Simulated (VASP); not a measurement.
Write the native input for VASP 6.6.1 that does the following.

```yaml
Task: single point
Functional: r2SCAN
Potentials_or_basis: VASP PAW PBE potentials, release 64 (C, Si)
Cutoff: 580 eV
k_mesh: 9 × 9 × 1
Occupations: gaussian, width 0.02 eV
Spin: no spin polarisation
Dipole_correction: yes
Further_INCAR_settings: ALGO = Normal; EDIFF = 1e-06; NBANDS = 11
```

System: SiC, a slab with vacuum.

```
C Si
1.0
     3.16200    0.00000    0.00000
    -1.58100    2.73837    0.00000
     0.00000    0.00000   28.00000
C Si
1 1
Direct
  0.33333 0.66667 0.51275
  0.66667 0.33333 0.48725
```

One way to write it, as run:

POSCAR

```
SiC
1.0
    3.1620000000      0.0000000000      0.0000000000
   -1.5810000000      2.7383723268      0.0000000000
    0.0000000000      0.0000000000     28.0000000000
C Si
1 1
Direct
    0.3333333333      0.6666666667      0.5127500000
    0.6666666667      0.3333333333      0.4872500000
```

INCAR.step1

```
SYSTEM = SiC
ALGO = Normal ; DIPOL = 0.5 0.5 0.500
EDIFF = 1E-5 ; ENCUT = 580
GGA = PE ; GGA_COMPAT = .False.
IDIPOL = 3 ; ISMEAR = 0
LASPH = .True. ; LCHARG = .False.
LDIPOL = .True. ; LREAL = .False.
LWAVE = .True. ; NBANDS = 11
NELM = 120 ; NELMDL = -8
PREC = Accurate ; SIGMA = 0.02
```

INCAR.step2

```
SYSTEM = SiC
ALGO = Normal ; DIPOL = 0.5 0.5 0.500
EDIFF = 1E-6 ; ENCUT = 580
GGA_COMPAT = .False. ; IDIPOL = 3
ISIF = 2 ; ISMEAR = 0
ISTART = 1 ; LASPH = .True.
LCHARG = .True. ; LDIPOL = .True.
LELF = .True. ; LMIXTAU = .True.
LREAL = .False. ; LVACPOTAV = .True.
LVHAR = .True. ; LWAVE = .False.
METAGGA = R2SCAN ; NBANDS = 11
NELM = 120 ; PREC = Accurate
SIGMA = 0.02
```

KPOINTS

```
k-points
0
Gamma
  9 9 1
  0 0 0
```

Potentials or basis: VASP PAW PBE potentials, release 64 (C, Si).

Launch:

```bash
$ cat potpaw_PBE.64/C/POTCAR potpaw_PBE.64/Si/POTCAR > POTCAR
$ cp INCAR.step1 INCAR
$ mpirun -np 1 vasp_std > vasp.out
$ cp INCAR.step2 INCAR
$ mpirun -np 1 vasp_std > vasp.out
```

It gave:

```
Largest force          : 4.898 eV/Å
Band gap on the k mesh : 0.99 eV (least direct gap 1.19 eV)
```

Caveat: the PAW data sets were made with another functional, which shifts forces and pressure a little.

It took 2.9 min on 1 thread of Intel(R) Xeon(R) 6975P-C (Granite Rapids), with other jobs on the host, peak memory 0.46 GiB.
